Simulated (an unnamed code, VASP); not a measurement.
Two plane-wave programs on LiH

```
Li H
1.0
     2.81445    0.00000    0.00000
     0.00000    2.81445    0.00000
     0.00000    0.00000    2.81445
Li H
1 1
Direct
  0.50000 0.50000 0.50000
  0.00000 0.00000 0.00000
```

Change from the starting cell: species swapped into the ZrIr type (Pm-3m, No. 221).

Alike in both runs: task relaxation of cell and atoms; functional PBE; k mesh 6 × 6 × 6; occupations gaussian, width 0.1 eV; no spin polarisation.

|  | VASP | unnamed code |
| --- | --- | --- |
| version | VASP 6.6.1 | unnamed code |
| potentials or method | VASP PAW PBE potentials, release 64 (Li_sv, H_h), cutoff 910 eV | scalar-relativistic, plane waves, PAW |
| valence electrons in the cell | 4 | 4 |

The unnamed code gave:

* gap on the k mesh at the Fermi level, each at its own relaxed structure (eV): 0.70
* relaxed volume (Å³/atom): 7.87
* relaxed cell length with the largest relative difference (Å): 2.506

What did VASP give for the same quantities?

gap on the k mesh at the Fermi level, each at its own relaxed structure (eV): 0.71; relaxed volume (Å³/atom): 8.06; relaxed cell length with the largest relative difference (Å): 2.526.

Noted on VASP's run: the volume moved by over 15 %.

How long it took:

|  | VASP | unnamed code |
| --- | --- | --- |
| wall time | not given | 1.1 s |
| run on | 1 core | 1 thread |
| processor | AMD EPYC 7R43 (Zen 3) | Intel Xeon 6975P-C (Granite Rapids) |
| launch command | `mpirun -np 1 vasp_std > vasp.out` | `dft run input.yaml --threads 1 --pin off --max-ram 2048MiB --backend cpu --events-out ev --progress --plain --runs-dir out` |

Each run was timed once on a host shared with other jobs, which can slow it. The unnamed code's time covers its whole relaxation, of 5 steps. The unnamed code was a development build.
